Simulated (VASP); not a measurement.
Write the native input for VASP 6.6.1 that does the following.

```
Task                   : single point
Functional             : PBE
Potentials or basis    : VASP PAW PBE potentials, release 64 (Mn_pv, O)
Cutoff                 : 520 eV
k mesh                 : 12 × 12 × 12
Occupations            : gaussian, width 0.02 eV
Spin                   : no spin polarisation
Hubbard terms          : Mn d U = 3.9 eV
Dipole correction      : no
Further INCAR settings : ALGO = Normal; EDIFF = 1e-06; NBANDS = 20
```

The structure of MnO2 lies in POSCAR:

```
MnO2
1.0
    1.4745448809      0.8513288839      4.7319013657
   -1.4745448809      0.8513288839      4.7319013657
    0.0000000000     -1.7026577679      4.7319013657
Mn O
1 2
Direct
    0.0000000000      0.0000000000      0.0000000000
    0.2643644900      0.2643644900      0.2643644900
    0.7356355100      0.7356355100      0.7356355100
```

One way to write it, as run:

INCAR

```
SYSTEM = MnO2
PREC = Accurate
ENCUT = 520
EDIFF = 1E-6
ISMEAR = 0
SIGMA = 0.02
LREAL = .False.
LASPH = .True.
NELM = 150
ALGO = Normal
ISIF = 2
LWAVE = .False.
LCHARG = .False.
LMAXMIX = 4
LDAU = .True.
LDAUTYPE = 2
LDAUL = 2 -1
LDAUU = 3.9 0
LDAUJ = 0 0
LDAUPRINT = 1
GGA = PE
NBANDS = 20
```

KPOINTS

```
regular mesh
0
Gamma
  12 12 12
  0 0 0
```

Potentials or basis: VASP PAW PBE potentials, release 64 (Mn_pv, O).

Run with:

```sh
$ cat potpaw_PBE.64/Mn_pv/POTCAR potpaw_PBE.64/O/POTCAR > POTCAR
$ mpirun -np 1 vasp_std > vasp.out
```

It gave:

```yaml
Pressure: -13.4 GPa
Largest_force: 1.047 eV/Å
Band_gap_on_the_k_mesh: zero (an odd number of electrons rules out a gap without spin polarisation)
```

Caveat: the cell stands under tension; an odd number of electrons without spin polarisation forces a metal; a magnetic or distorted state may lie lower; the run has no spin polarisation; U without spin polarisation on a metal has little footing.

Wall time 3.6 min on 1 thread of Intel(R) Xeon(R) Platinum 8488C (Sapphire Rapids), on a shared host, peak memory 0.32 GiB.
